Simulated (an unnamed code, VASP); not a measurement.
Ca in VASP and in the unnamed code

```xyz
1
Lattice="2.6150 0.0000 0.0000 0.0000 2.6150 0.0000 0.0000 0.0000 2.6150" Properties=species:S:1:pos:R:3 pbc="T T T"
Ca    0.0000    0.0000    0.0000
```

Alike in both runs: task relaxation of cell and atoms; functional revPBE; dispersion D3(BJ); k mesh 12 × 12 × 12; occupations fermi-dirac, width 0.1 eV; no spin polarisation.

|  | VASP | unnamed code |
| --- | --- | --- |
| version | VASP 6.6.1 | unnamed code |
| potentials or method | VASP PAW PBE potentials, release 64 (Ca_sv), cutoff 600 eV | plane waves, PAW |
| valence electrons in the cell | 10 | 10 |

The unnamed code gave:

```
relaxed volume (Å³/atom)                                                      : 39.76
relaxed length of the cell vector where the two differ most in proportion (Å) : 3.413
```

Question: Which values does VASP return?

Answer: Relaxed volume (Å³/atom): 39.49; relaxed length of the cell vector where the two differ most in proportion (Å): 3.405.

VASP's potentials were made for PBE, not for revPBE.

Noted on VASP's run: the volume moved by over 15 %.

Cost of the runs:

|  | VASP | unnamed code |
| --- | --- | --- |
| wall time | not given | 10 s |
| run on | 1 core | 1 thread |
| processor | Intel Xeon 6975P-C (Granite Rapids) | Arm Neoverse V2 |
| launch command | `mpirun -np 1 vasp_std > vasp.out` | not recorded |

Each time is that of a single run on a host shared with other jobs, which can slow it. The unnamed code's time covers its whole relaxation, of 11 steps. The unnamed code was a development build. These times show the scale of the cost.
